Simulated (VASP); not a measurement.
Wanted: the native input for a VASP 6.6.1 run.

```yaml
Task: single point
Functional: PBE
Potentials_or_basis: VASP PAW PBE potentials, release 64 (Sc_sv, Al)
Cutoff: 500 eV
k_mesh: 10 × 10 × 10
Occupations: gaussian, width 0.1 eV
Spin: no spin polarisation
Dipole_correction: no
Further_INCAR_settings: ALGO = Normal; EDIFF = 1e-06; NBANDS = 18
```

The structure of ScAl3 lies in POSCAR:

```
ScAl3
1.0
    4.2249700558      0.0000000000      0.0000000000
    0.0000000000      4.2249700558      0.0000000000
    0.0000000000      0.0000000000      4.2249700558
Sc Al
1 3
Direct
    0.0000000000      0.0000000000      0.0000000000
    0.5000000000      0.0000000000      0.5000000000
    0.0000000000      0.5000000000      0.5000000000
    0.5000000000      0.5000000000      0.0000000000
```

These files were run (other wordings do the same):

INCAR

```
PREC = Accurate ; ENCUT = 500
EDIFF = 1E-6 ; ISMEAR = 0
SIGMA = 0.1 ; LREAL = F
LASPH = T ; NELM = 120
ALGO = Normal ; ISIF = 2
LWAVE = F ; LCHARG = F
GGA = PE ; NBANDS = 18
GGA_COMPAT = F
```

KPOINTS

```
Automatic mesh
0
Gamma
  10 10 10
```

Potentials or basis: VASP PAW PBE potentials, release 64 (Sc_sv, Al).

Launch:

```sh
$ cat potpaw_PBE.64/Sc_sv/POTCAR potpaw_PBE.64/Al/POTCAR > POTCAR
$ mpirun -np 1 vasp_std > vasp.out
```

It gave:

```
Pressure               : -6.2 GPa
Band gap on the k mesh : zero (bands 10 and 11 overlap by 3.53 eV)
```

Caveat: the cell stands under tension.

Run time: 25 s on 1 thread of Intel Xeon 8481C (shared host), peak memory 0.21 GiB.
